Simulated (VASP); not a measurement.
# AgO2 (fluorite type) (Fm-3m) in VASP: single point with PBE

Aim: the single point of AgO2 (fluorite type) with PBE.

Program: VASP 6.6.1. These are calculated values, not measurements. Logs are shortened: lines on timing, memory, paths and dates and some standing lists are left out, and cuts for length are marked.

**1. The cell of the first run**

It takes space group Fm-3m (No. 225, cubic). The conventional cell has a = 5.057 Å, b = 5.057 Å, c = 5.057 Å, α = 90.00°, β = 90.00°, γ = 90.00°. Ag (site symmetry m-3m) has 8 O at 2.19 Å within 2.9 Å. O (site symmetry -43m) has 4 Ag at 2.19 Å and 6 O at 2.53 Å within 2.9 Å.

**2. Single point, PBE**

Input file INCAR:

```
SYSTEM = AgO2
PREC     = Accurate       ! precision mode
ENCUT    = 520            ! plane-wave cutoff, eV
EDIFF    = 1E-7           ! SCF threshold, eV
ISMEAR   = -1             ! smearing method
SIGMA    = 0.06122561905347299 ! smearing width, eV
LREAL    = .FALSE.        ! projectors in reciprocal space
LASPH    = .TRUE.         ! aspherical terms in the spheres
NELM     = 100            ! most SCF steps
ALGO     = Normal         ! electronic algorithm
ISIF     = 2              ! what is computed and relaxed
LWAVE    = .FALSE.        ! write WAVECAR
LCHARG   = .FALSE.        ! write CHGCAR
GGA      = PE             ! functional
NBANDS   = 18             ! bands
```

Input file KPOINTS:

```
Automatic mesh
0
G
  36 36 36
  0 0 0
```

Input file POSCAR:

```
AgO2
1.0
    0.0000000000      2.5282597599      2.5282597599
    2.5282597599      0.0000000000      2.5282597599
    2.5282597599      2.5282597599      0.0000000000
Ag O
1 2
Direct
    0.0000000000      0.0000000000      0.0000000000
    0.2500000000      0.2500000000      0.2500000000
    0.7500000000      0.7500000000      0.7500000000
```

Potentials or basis: VASP PAW PBE potentials, release 64 (Ag, O).

Started as:

```console
cat potpaw_PBE.64/Ag/POTCAR potpaw_PBE.64/O/POTCAR > POTCAR
mpirun -np 1 vasp_std > vasp.out
```

OUTCAR:

```text
SYSTEM = AgO2
   PREC = Accurate
   ENCUT = 520
   EDIFF = 1E-7
   ISMEAR = -1
   LREAL = .FALSE.
   LASPH = .TRUE.
   NELM = 100
   ISIF = 2
   GGA = PE

 ion  position               nearest neighbor table
   1  0.000  0.000  0.000-   3 2.19   3 2.19   3 2.19   2 2.19   3 2.19   2 2.19   2 2.19   2 2.19

   2  0.250  0.250  0.250-   1 2.19   1 2.19   1 2.19   1 2.19
   3  0.750  0.750  0.750-   1 2.19   1 2.19   1 2.19   1 2.19

  LATTYP: Found a face centered cubic cell.
 ALAT       =     5.0565195198

  Lattice vectors:

 A1 = (   0.0000000000,   2.5282597599,   2.5282597599)
 A2 = (   2.5282597599,   0.0000000000,   2.5282597599)
 A3 = (   2.5282597599,   2.5282597599,   0.0000000000)

Analysis of symmetry for initial positions (statically):
=====================================================================
 Subroutine PRICEL returns:
 Original cell was already a primitive cell.

 Routine SETGRP: Setting up the symmetry group for a
 face centered cubic supercell.

 Subroutine GETGRP returns: Found 48 space group operations
 (whereof 48 operations were pure point group operations)
 out of a pool of 48 trial point group operations.

The static configuration has the point symmetry O_h .

Analysis of symmetry for dynamics (positions and initial velocities):
=====================================================================
 Subroutine PRICEL returns:
 Original cell was already a primitive cell.

 Routine SETGRP: Setting up the symmetry group for a
 face centered cubic supercell.

 Subroutine GETGRP returns: Found 48 space group operations
 (whereof 48 operations were pure point group operations)
 out of a pool of 48 trial point group operations.

The dynamic configuration has the point symmetry O_h .

 Subroutine INISYM returns: Found 48 space group operations
 (whereof 48 operations are pure point group operations),
 and found     1 'primitive' translations

----------------------------------------------------------------------------------------

                                     Primitive cell

  volume of cell :      32.3218

  direct lattice vectors                    reciprocal lattice vectors
     0.000000000  2.528259760  2.528259760    -0.197764489  0.197764489  0.197764489
     2.528259760  0.000000000  2.528259760     0.197764489 -0.197764489  0.197764489
     2.528259760  2.528259760  0.000000000     0.197764489  0.197764489 -0.197764489

  length of vectors
     3.575499242  3.575499242  3.575499242     0.342538143  0.342538143  0.342538143

  position of ions in fractional coordinates (direct lattice)
     0.000000000  0.000000000  0.000000000
     0.250000000  0.250000000  0.250000000
     0.750000000  0.750000000  0.750000000

  ion indices of the primitive-cell ions
   primitive index   ion index
                 1           1
                 2           2
                 3           3

----------------------------------------------------------------------------------------

 KPOINTS: Automatic mesh

Automatic generation of k-mesh.
 Grid dimensions read from file:
 generate k-points for:   36   36   36

 Generating k-lattice:

  Cartesian coordinates                     Fractional coordinates (reciprocal lattice)
    -0.005493458  0.005493458  0.005493458     0.027777778  0.000000000  0.000000000
     0.005493458 -0.005493458  0.005493458     0.000000000  0.027777778  0.000000000
     0.005493458  0.005493458 -0.005493458     0.000000000  0.000000000  0.027777778

  Length of vectors
     0.009514948  0.009514948  0.009514948

  Shift w.r.t. Gamma in fractional coordinates (k-lattice)
     0.000000000  0.000000000  0.000000000

 Subroutine IBZKPT returns following result:
 ===========================================

 Found   1240 irreducible k-points:

 Following reciprocal coordinates:
            Coordinates               Weight
  0.000000  0.000000  0.000000      1.000000
  0.027778  0.000000  0.000000      8.000000
  0.055556  0.000000  0.000000      8.000000
  0.083333  0.000000  0.000000      8.000000
  0.111111  0.000000  0.000000      8.000000
  0.138889  0.000000  0.000000      8.000000
[... 16 lines left out ...]
  0.111111  0.027778  0.000000     24.000000
  0.138889  0.027778  0.000000     24.000000
 [... further k-points ...]
   k-points           NKPTS =   1240   k-points in BZ     NKDIM =   1240   number of bands    NBANDS=     18
   number of dos      NEDOS =    301   number of ions     NIONS =      3
   total plane-waves  NPLWV =  21952
   dimension x,y,z NGX =    28 NGY =   28 NGZ =   28
   dimension x,y,z NGXF=    56 NGYF=   56 NGZF=   56
   ions per type =               1   2
   NGX,Y,Z   is equivalent  to a cutoff of  13.02, 13.02, 13.02 a.u.
   NGXF,Y,Z  is equivalent  to a cutoff of  26.04, 26.04, 26.04 a.u.
 SYSTEM =  AgO2
   PREC   = accura    normal or accurate (medium, high low for compatibility)
   ISTART =      0    job   : 0-new  1-cont  2-samecut
   ICHARG =      2    charge: 1-file 2-atom 10-const
   ISPIN  =      1    spin polarized calculation?
   LNONCOLLINEAR =      F non collinear calculations
   LSORBIT =      F    spin-orbit coupling
   LASPH  =      T    aspherical Exc in radial PAW
   ENCUT  =  520.0 eV  38.22 Ry    6.18 a.u.   6.65  6.65  6.65*2*pi/ulx,y,z
   NELM   =    100;   NELMIN=  2; NELMDL= -5     # of ELM steps
   EDIFF  = 0.1E-06   stopping-criterion for ELM
   LREAL  =      F    real-space projection
   EDIFFG = 0.1E-05   stopping-criterion for IOM
   NSW    =      0    number of steps for IOM
   IBRION =     -1    ionic relax: 0-MD 1-quasi-New 2-CG
   NFREE  =      0    steps in history (QN), initial steepest desc. (CG)
   ISIF   =      2    stress and relaxation
   ISYM   =      2    0-nonsym 1-usesym 2-fastsym
   POTIM  = 0.5000    time-step for ionic-motion
   TEBEG  =    0.0;   TEEND  =   0.0 temperature during run
   PSTRESS=    0.0 pullay stress
   NELECT =      23.0000    total number of electrons
   NUPDOWN=      -1.0000    fix difference up-down
   EMIN   =  10.00;   EMAX   =-10.00  energy-range for DOS
   EFERMI =   0.00;   METHOD = LEGACY
   ISMEAR =    -1;   SIGMA  =   0.06  broadening in eV -4-tet -1-fermi 0-gaus
   EFERMI_NEDOS =   21; number of points for ismear=-14 and -15
   IALGO  =     38    algorithm
   IMIX   =      4    mixing-type and parameters
     AMIX     =   0.40;   BMIX     =  1.00
     AMIX_MAG =   1.60;   BMIX_MAG =  1.00
  volume/ion in A,a.u.               =      10.77        72.71
  Fermi-wavevector in a.u.,A,eV,Ry     =   1.461568  2.761963 29.064515  2.136182
  Thomas-Fermi vector in A             =   2.577884
   LORBIT       =      0    0 simple, 1 ext, 2 COOP (PROOUT), +10 PAW based schemes
   GGA     = PE    functional components
   LHFCALC =     F    Hartree Fock is set to
   AEXX    =    0.0000 exact exchange contribution
   IVDW    =     0    specifies the selected vdW correction
   LEPSILON=     F    determine dielectric tensor
   LRPA    =     F    only Hartree local field effects (RPA)
 non-spin polarized calculation
  energy-cutoff  :      520.00
  volume of cell :       32.32
 maximum number of plane-waves:       895
   NGX = 13   NGY = 13   NGZ = 13

 number of electron      22.9999991 magnetization

 Free energy of the ion-electron system (eV)
  ---------------------------------------------------
  ext. energy  EPLUGINS =         0.00000000
  ---------------------------------------------------
  free energy    TOTEN  =       -11.02030325 eV

  energy without entropy =      -10.96769349  energy(sigma->0) =      -10.99399837

 E-fermi :   5.4450     XC(G=0): -11.8254

 val. band max:        5.4449222218   @ k =   0.4167   0.2222   0.0556
 cond. band min:       5.4453200292   @ k =   0.4722   0.3056   0.0278
 fundamental gap:      0.0003978074
 Fermi energy:         5.4450415655

 k-point     1 :       0.0000    0.0000    0.0000
  band No.  band energies     occupation
      1     -13.9123      2.00000
      2     -10.8864      2.00000
      3      -1.7365      2.00000
      4      -1.7365      2.00000
      5      -1.7365      2.00000
      6       1.0610      2.00000
[... 10 lines left out ...]
     17      17.4169      0.00000
     18      23.7367      0.00000

 k-point     2 :       0.0278    0.0000    0.0000
  band No.  band energies     occupation
      1     -13.9058      2.00000
      2     -10.8946      2.00000
      3      -1.7311      2.00000
      4      -1.7311      2.00000
      5      -1.7184      2.00000
      6       1.0568      2.00000
[... 10 lines left out ...]
     17      17.4370      0.00000
     18      23.8071      0.00000

 k-point     3 :       0.0556    0.0000    0.0000
  band No.  band energies     occupation
      1     -13.8866      2.00000
      2     -10.9188      2.00000
      3      -1.7152      2.00000
      4      -1.7152      2.00000
      5      -1.6644      2.00000
      6       1.0443      2.00000
[... 10 lines left out ...]
     17      17.4970      0.00000
     18      24.0115      0.00000

 k-point     4 :       0.0833    0.0000    0.0000
  band No.  band energies     occupation
      1     -13.8551      2.00000
      2     -10.9584      2.00000
      3      -1.6890      2.00000
      4      -1.6890      2.00000
      5      -1.5759      2.00000
      6       1.0249      2.00000
[... 10 lines left out ...]
     17      17.5961      0.00000
     18      24.3310      0.00000

 k-point     5 :       0.1111    0.0000    0.0000
  band No.  band energies     occupation
      1     -13.8116      2.00000
      2     -11.0120      2.00000
      3      -1.6534      2.00000
      4      -1.6534      2.00000
      5      -1.4548      2.00000
      6       1.0003      2.00000
[... 10 lines left out ...]
     17      17.7328      0.00000
     18      24.7388      0.00000

 k-point     6 :       0.1389    0.0000    0.0000
  band No.  band energies     occupation
      1     -13.7567      2.00000
      2     -11.0780      2.00000
      3      -1.6092      2.00000
      4      -1.6092      2.00000
      5      -1.3036      2.00000
      6       0.9728      2.00000
[... 10 lines left out ...]
     17      17.9051      0.00000
     18      24.8090      0.00000

 k-point     7 :       0.1667    0.0000    0.0000
  band No.  band energies     occupation
      1     -13.6910      2.00000
      2     -11.1545      2.00000
      3      -1.5579      2.00000
      4      -1.5579      2.00000
      5      -1.1254      2.00000
      6       0.9452      2.00000
[... 10 lines left out ...]
     17      18.1106      0.00000
     18      24.7444      0.00000

 k-point     8 :       0.1944    0.0000    0.0000
  band No.  band energies     occupation
      1     -13.6157      2.00000
      2     -11.2396      2.00000
      3      -1.5011      2.00000
      4      -1.5011      2.00000
      5      -0.9235      2.00000
      6       0.9203      2.00000
[... 10 lines left out ...]
     17      18.3463      0.00000
     18      24.6781      0.00000
[... 229 lines left out ...]
     17      21.0696      0.00000
     18      24.0454      0.00000

 k-point    20 :       0.0278    0.0278    0.0000
  band No.  band energies     occupation
      1     -13.9036      2.00000
      2     -10.8973      2.00000
      3      -1.7300      2.00000
      4      -1.7300      2.00000
      5      -1.7110      2.00000
      6       1.0474      2.00000
[... 10 lines left out ...]
     17      17.4504      0.00000
     18      23.8294      0.00000

 k-point    21 :       0.0556    0.0278    0.0000
  band No.  band energies     occupation
      1     -13.8887      2.00000
      2     -10.9161      2.00000
      3      -1.7183      2.00000
      4      -1.7175      2.00000
      5      -1.6683      2.00000
      6       1.0296      2.00000
[... 10 lines left out ...]
     17      17.5034      0.00000
     18      23.9849      0.00000

 k-point    22 :       0.0833    0.0278    0.0000
  band No.  band energies     occupation
      1     -13.8614      2.00000
      2     -10.9505      2.00000
      3      -1.6962      2.00000
      4      -1.6941      2.00000
      5      -1.5912      2.00000
      6       1.0043      2.00000
[... 10 lines left out ...]
     17      17.5953      0.00000
     18      24.2547      0.00000

 k-point    23 :       0.1111    0.0278    0.0000
  band No.  band energies     occupation
      1     -13.8219      2.00000
      2     -10.9993      2.00000
      3      -1.6644      2.00000
      4      -1.6607      2.00000
      5      -1.4810      2.00000
      6       0.9732      2.00000
[... 10 lines left out ...]
     17      17.7244      0.00000
     18      24.5820      0.00000

 k-point    24 :       0.1389    0.0278    0.0000
  band No.  band energies     occupation
      1     -13.7708      2.00000
      2     -11.0610      2.00000
      3      -1.6239      2.00000
      4      -1.6183      2.00000
      5      -1.3400      2.00000
      6       0.9385      2.00000
[... 10 lines left out ...]
     17      17.8888      0.00000
     18      24.7069      0.00000

 [... further k-points ...]

------------------------ aborting loop because EDIFF is reached ----------------------------------------

  FORCE on cell =-STRESS in cart. coord.  units (eV):
  Direction    XX          YY          ZZ          XY          YZ          ZX
  --------------------------------------------------------------------------------------
  -------------------------------------------------------------------------------------
  Total        2.0789759      2.0789759      2.0789759      0.0000000     -0.0000000     -0.0000000
  in kB      103.0540241    103.0540241    103.0540241      0.0000000     -0.0000000     -0.0000000
  external PRESSURE =     103.0540241 kB  Pullay stress =       0.0000000 kB

 VOLUME and BASIS-vectors are now :
 -----------------------------------------------------------------------------
  energy-cutoff  :      520.00
  volume of cell :       32.32
      direct lattice vectors                 reciprocal lattice vectors
     0.000000000  2.528259760  2.528259760    -0.197764489  0.197764489  0.197764489
     2.528259760  0.000000000  2.528259760     0.197764489 -0.197764489  0.197764489
     2.528259760  2.528259760  0.000000000     0.197764489  0.197764489 -0.197764489

 POSITION                                       TOTAL-FORCE (eV/Angst)
 -----------------------------------------------------------------------------------
      0.00000      0.00000      0.00000        -0.000000     -0.000000     -0.000000
      1.26413      1.26413      1.26413         0.000000      0.000000      0.000000
      3.79239      3.79239      3.79239         0.000000     -0.000000     -0.000000
 -----------------------------------------------------------------------------------
    total drift:                                0.000000      0.000000      0.000000

  FREE ENERGIE OF THE ION-ELECTRON SYSTEM (eV)
  ---------------------------------------------------
  free  energy   TOTEN  =       -11.0203032462 eV

  energy  without entropy=      -10.9676934874  energy(sigma->0) =      -10.99399837
```

Wall time 20 min (1 thread of AMD EPYC 7R13, shared host); peak memory 0.73 GiB.

What came out:

| Item | Value |
| --- | --- |
| Free energy | -11.0203 eV |
| Pressure | 10.3 GPa |
| Band gap on the k mesh | zero (an odd number of electrons rules out a gap without spin polarisation) |

Caveat: the cell stands under pressure; an odd number of electrons without spin polarisation forces a metal; a magnetic or distorted state may lie lower.
